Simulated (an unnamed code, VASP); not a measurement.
## GaSbTe4 in VASP and in the unnamed code

Contents of INCAR:

```
SYSTEM = GaSbTe4
PREC = Accurate ; ENCUT = 600
EDIFF = 1E-7 ; ISMEAR = 0
SIGMA = 0.1 ; LREAL = .FALSE.
LASPH = .TRUE. ; NELM = 80
ALGO = Normal ; ISIF = 3
LWAVE = .FALSE. ; LCHARG = .FALSE.
GGA = PE ; IBRION = 2
NSW = 90 ; EDIFFG = -0.04
```

The input KPOINTS:

```
regular mesh
0
G
  4 4 2
  0 0 0
```

File POSCAR:

```
GaSbTe4
1.0
    4.3595146800      0.0000000000      0.0000000000
    0.0000000000      4.3595146800      0.0000000000
    0.0000000000      0.0000000000     11.3709752000
Ga Sb Te
1 1 4
Direct
    0.0000000000      0.0000000000      0.0000000000
    0.0000000000      0.0000000000      0.5000000000
    0.5000000000      0.0000000000      0.5000000000
    0.0000000000      0.5000000000      0.5000000000
    0.0000000000      0.0000000000      0.1796219100
    0.0000000000      0.0000000000      0.8203780900
```

Input for the unnamed code:

```yaml
crystal:
  lattice:
    - [4.35951468, 0.0, 0.0]
    - [0.0, 4.35951468, 0.0]
    - [0.0, 0.0, 11.3709752]
  atoms:
    - { symbol: Ga, position: [0.0, 0.0, 0.0] }
    - { symbol: Sb, position: [0.0, 0.0, 0.5] }
    - { symbol: Te, position: [0.5, 0.0, 0.5] }
    - { symbol: Te, position: [0.0, 0.5, 0.5] }
    - { symbol: Te, position: [0.0, 0.0, 0.17962191] }
    - { symbol: Te, position: [0.0, 0.0, 0.82037809] }
basis:
  ecutwfc: 420
kpoints:
  mp_grid: { grid: [4, 4, 2] }
hamiltonian:
  xc: pbe
scf:
  occupations: { method: gaussian, width: 0.1 }
  lower_state_search: "off"
output:
  forces: true
  stress: true
  eigenvalues: true
relax:
  adjacent_minimum: "off"
  f_tol: 0.04
  max_steps: 70
  cell: { stress_tol: 0.4 }
```

Alike in both runs: task relaxation of cell and atoms; functional PBE; k mesh 4 × 4 × 2; occupations gaussian, width 0.1 eV; no spin polarisation.

```csv
,VASP,unnamed code
version,VASP 6.6.1,unnamed code
potentials or method,"VASP PAW PBE potentials, release 64 (Ga_d, Sb, Te), cutoff 600 eV","scalar-relativistic, plane waves, PAW"
valence electrons in the cell,42,92
```

```tsv
	VASP	unnamed code	unnamed code less VASP
gap on the k mesh at the Fermi level, each at its own relaxed structure (eV)	none	none	-
relaxed volume (Å³/atom)	62.21	62.43	+0.217
relaxed length of the cell vector where the two differ most in proportion (Å)	11.101	11.128	+0.0276
```

A gap of «none» marks a metal or a gap that the smearing closes. VASP's potentials hold 42 valence electrons a cell and the unnamed code's 92, so a difference there can come from the potentials and not from the codes.

The k mesh is coarse, so the values compare programs but aren't converged. Neither program's run includes spin-orbit coupling. Noted on VASP's run: the volume moved by over 15 %.

Run times:

|  | VASP | unnamed code |
| --- | --- | --- |
| wall time | not given | 169 s |
| run on | 1 core | 1 thread |
| processor | Intel Xeon Platinum 8259CL (Skylake/Cascade Lake) | Intel Xeon Platinum 8488C (Sapphire Rapids) |
| launch command | `mpirun -np 1 vasp_std > vasp.out` | `dft run input.yaml --threads 1 --pin off --max-ram 2560MiB --backend cpu --events-out ev --progress --plain --runs-dir out` |

Each run was timed once on a shared host, so it is rough. The unnamed code's time covers its whole relaxation, of 15 steps. The unnamed code was a development build. These times show the scale of the cost.
